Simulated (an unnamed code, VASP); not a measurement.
One calculation of CaAlSiH, two programs

Contents of INCAR:

```
SYSTEM = CaAlSiH
PREC = Accurate
ENCUT = 600
EDIFF = 1E-7
ISMEAR = 0
SIGMA = 0.01
LREAL = .FALSE.
LASPH = .TRUE.
NELM = 100
ALGO = Normal
ISIF = 3
LWAVE = .FALSE.
LCHARG = .FALSE.
IBRION = 2
NSW = 100
EDIFFG = -0.005
```

Contents of KPOINTS:

```
regular mesh
0
G
  12 12 8
  0 0 0
```

The input POSCAR:

```
CaAlSiH
1.0
    4.1432802295      0.0000000000      0.0000000000
   -2.0716401148      3.5881859337      0.0000000000
    0.0000000000      0.0000000000      4.6982260000
Ca Al Si H
1 1 1 1
Direct
    0.0000000000      0.0000000000      0.9999210000
    0.6666666700      0.3333333300      0.4571120000
    0.3333333300      0.6666666700      0.5658920000
    0.6666666700      0.3333333300      0.0837750000
```

Input for the unnamed code:

```yaml
crystal:
  lattice:
    - [4.1432802295, 0.0, 0.0]
    - [-2.0716401148, 3.5881859337, 0.0]
    - [0.0, 0.0, 4.698226]
  atoms:
    - { symbol: Ca, position: [0.0, 0.0, 0.999921] }
    - { symbol: Al, position: [0.66666667, 0.33333333, 0.457112] }
    - { symbol: Si, position: [0.33333333, 0.66666667, 0.565892] }
    - { symbol: H, position: [0.66666667, 0.33333333, 0.083775] }
basis:
  ecutwfc: 520.0
kpoints:
  mp_grid: { grid: [12, 12, 8] }
hamiltonian:
  xc: lda
scf:
  occupations: { method: gaussian, width: 0.01 }
output:
  forces: true
  stress: true
  eigenvalues: true
relax:
  adjacent_minimum: "off"
  f_tol: 0.005
  max_steps: 80
  cell: { stress_tol: 0.05 }
```

Alike in both runs: task relaxation of cell and atoms; functional LDA; k mesh 12 × 12 × 8; occupations gaussian, width 0.01 eV; no spin polarisation.

|  | VASP | unnamed code |
| --- | --- | --- |
| version | VASP 6.6.1 | unnamed code |
| potentials or method | VASP PAW LDA potentials, release 64 (Ca_sv, Al, Si, H), cutoff 600 eV | scalar-relativistic, plane waves, PAW |
| valence electrons in the cell | 18 | 18 |

|  | VASP | unnamed code | unnamed code less VASP |
| --- | --- | --- | --- |
| gap on the k mesh at the Fermi level, each at its own relaxed structure (eV) | 0.13 | 0.13 | -0.001 |
| relaxed volume (Å³/atom) | 16.19 | 16.14 | -0.048 |
| relaxed cell length with the largest relative difference (Å) | 4.464 | 4.458 | -0.0065 |

LDA's correlation is that of Perdew and Zunger in VASP and of Perdew and Wang (1992) in the unnamed code.

Run times:

|  | unnamed code | VASP |
| --- | --- | --- |
| wall time | 65 s | not given |
| run on | 1 thread | 1 core |
| processor | Intel Xeon 6975P-C (Granite Rapids) | Intel Xeon Platinum 8488C (Sapphire Rapids) |
| launch command | `dft run input.yaml --threads 1 --pin off --max-ram 2048MiB --backend cpu --events-out ev --progress --plain --runs-dir out` | `mpirun -np 1 vasp_std > vasp.out` |

Each run was timed once on a shared host, so it is rough. The unnamed code's time covers its whole relaxation, of 8 steps. The unnamed code was a development build.
